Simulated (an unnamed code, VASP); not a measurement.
## One calculation of Ba, two programs

```
CELL_PARAMETERS angstrom
-2.42500 2.42500 2.53750
2.42500 -2.42500 2.53750
2.42500 2.42500 -2.53750
ATOMIC_POSITIONS crystal
Ba 0.00000 0.00000 0.00000
```

Change from the starting cell: strain -0.030 along x and y, +0.015 along z, atoms carried along.

Alike in both runs: task single point; functional PBE; k mesh 14 × 14 × 14; occupations gaussian, width 0.15 eV; no spin polarisation.

```csv
,VASP,unnamed code
version,VASP 6.6.1,unnamed code
potentials or method,"VASP PAW PBE potentials, release 64 (Ba_sv)","scalar-relativistic, plane waves, PAW"
plane-wave cutoff (eV),520,420
valence electrons in the cell,10,10
```

```csv
,VASP,unnamed code,unnamed code less VASP
gap on the k mesh at the Fermi level (eV),none,none,-
pressure (GPa),0.6,0.6,-0.07
"traceless stress, the component that is largest in VASP (GPa)",-0.14,-0.14,+0.002
```

A gap of «none» marks a metal or a gap that the smearing closes.

Neither program's run includes spin-orbit coupling.

Cost of the runs:

|  | VASP | unnamed code |
| --- | --- | --- |
| wall time | not given | 9.8 s |
| run on | 1 core | 1 thread |
| processor | AMD EPYC 9R45 (Zen 5) | virtual AMD Turin (Zen 5) |
| launch command | `mpirun -np 1 vasp_std > vasp.out` | `dft run input.yaml --threads 1 --pin off --max-ram 2560MiB --backend cpu --events-out ev --progress --plain --runs-dir out` |

Each time is that of a single run on a shared host, so it is rough. A time includes anything else that the run computed. The unnamed code was a development build.
